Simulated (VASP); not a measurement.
A run of VASP 6.6.1:

Contents of INCAR:

```
PREC = Accurate ; ENCUT = 520
EDIFF = 1E-6 ; ISMEAR = 0
SIGMA = 0.15 ; LREAL = False
LASPH = True ; NELM = 80
ALGO = Fast ; ISIF = 2
LWAVE = False ; LCHARG = False
GGA = PS ; NBANDS = 18
```

The input KPOINTS:

```
regular mesh
0
Gamma
  22 22 20
```

File POSCAR:

```
Cu
1.0
    1.1515115091     -4.0666435276      0.0000000000
    1.1515115091      4.0666435276      0.0000000000
    0.0000000000      0.0000000000      2.5343504907
Cu
2
Direct
    0.1338543804      0.8661456196      0.2500000000
    0.8661456196      0.1338543804      0.7500000000
```

Potentials or basis: VASP PAW PBE potentials, release 64 (Cu).

Run with:

```console
$ cat potpaw_PBE.64/Cu/POTCAR > POTCAR
$ mpirun -np 1 vasp_std > vasp.out
```

Hardware: 1 thread of Intel(R) Xeon(R) 6975P-C (Granite Rapids), on a shared host.

Q: Estimate the wall time of this run.

A: Run time: 4.4 min on 1 thread of Intel(R) Xeon(R) 6975P-C (Granite Rapids), with other jobs on the host, peak memory 0.59 GiB. Counts: scf iterations 16, k points 1463.
